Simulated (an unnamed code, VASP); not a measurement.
**One calculation of AlNi, two programs**

```xyz
2
Lattice="2.3640 -1.3654 -0.0544 2.3640 1.3654 -0.0544 -1.4855 0.0000 3.9390" Properties=species:S:1:pos:R:3 pbc="T T T"
Al    0.0000    0.0000    0.0000
Ni    1.6212    0.0000    1.9151
```

Alike in both runs: functional PBE; k mesh 18 × 18 × 12; occupations gaussian, width 0.1 eV; no spin polarisation.

The unnamed code relaxed the structure, and its values are those at the end. VASP's run is a single point on that final structure, the one shown.

|  | VASP | unnamed code |
| --- | --- | --- |
| version | VASP 6.6.1 | unnamed code |
| potentials or method | VASP PAW PBE potentials, release 64 (Al, Ni) | scalar-relativistic, plane waves, PAW |
| plane-wave cutoff (eV) | 520 | 420 |
| valence electrons in the cell | 13 | 21 |

VASP gave:

| Item | Value |
| --- | --- |
| gap on the k mesh at the Fermi level (eV) | none |
| pressure (GPa) | 0.1 |

**Question.** Which values does the unnamed code return?

**Answer.** gap on the k mesh at the Fermi level (eV): none; pressure (GPa): 0.0.

A gap of «none» marks a metal or a gap that the smearing closes. VASP's potentials hold 13 valence electrons a cell and the unnamed code's 21, so a difference there can come from the potentials and not from the codes.

Cost of the runs:

|  | unnamed code | VASP |
| --- | --- | --- |
| wall time | 215 s | not given |
| run on | 1 thread | 1 core |
| processor | Intel Xeon Platinum 8259CL (Skylake/Cascade Lake) | Intel Xeon Platinum 8488C (Sapphire Rapids) |
| launch command | `dft run input.yaml --threads 1 --pin off --max-ram 2560MiB --backend cpu --events-out ev --progress --plain --runs-dir out` | `mpirun -np 1 vasp_std > vasp.out` |

Each run was timed once on a host shared with other jobs, which can slow it. The unnamed code's time covers its whole relaxation, of 8 steps. The unnamed code was a development build.
